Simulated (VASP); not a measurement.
OsPd:

```
Os Pd
1.0
     3.78134    0.00000    0.00000
    -0.03564    3.78117    0.00000
    -0.03564   -0.03598    3.78099
Os Pd
1 1
Direct
  0.00000 0.00000 0.00000
  0.50000 0.50000 0.50000
```

| Property | Result |
| --- | --- |
| Program | VASP 6.6.1 |
| Task | relaxation of cell and atoms |
| Functional | LDA |
| Potentials or basis | VASP PAW LDA potentials, release 64 (Os, Pd) |
| Cutoff | 600 eV |
| k mesh | 5 × 5 × 5 |
| Occupations | fermi-dirac, width 0.1334 eV |
| Spin | no spin polarisation |

At the start: pressure -35.0 GPa; volume 27.03 Å³/atom.

Where does the relaxation end?

Over 12 steps the energy falls by 2951.2 meV/atom and the volume is 14.12 Å³/atom (-47.8 %); space group Pm-3m (No. 221, to 0.1 Å) before and after.

Step by step:
```tsv
step	energy change (eV)	largest force (eV/Å)	pressure (GPa)	volume (Å³)
1	0.0000	0.0000	-35.05	54.06
2	-0.7832	0.0000	272.07	19.74
3	-2.7672	0.0000	-43.43	42.87
4	-4.6803	0.0000	-40.34	35.76
5	-5.8341	0.0000	16.38	26.96
6	-5.8824	0.0000	-6.74	28.88
7	-5.8961	0.0000	-0.55	28.29
8	-5.8916	0.0000	4.16	27.88
9	-5.8640	0.0000	-10.36	29.26
10	-5.9010	0.0000	-1.15	28.33
11	-5.9011	0.0000	1.06	28.14
12	-5.9023	0.0000	-0.08	28.23
```

Final structure:
```xyz
2
Lattice="3.0449 0.0145 0.0147 -0.0142 3.0449 0.0147 -0.0142 -0.0143 3.0449" Properties=species:S:1:pos:R:3 pbc="T T T"
Os    0.0000    0.0000    0.0000
Pd    1.5083    1.5226    1.5371
```

Caveat: the volume moved by over 15 % at a fixed basis, so the end points are rough.

The LDA cell relaxation behind this (2 atoms in its input) took 2.8 min of wall time on one MPI rank of Intel Xeon (Emerald Rapids). The command was `mpirun -np 1 vasp_std > vasp.out`. The host was shared, so the time is rough.
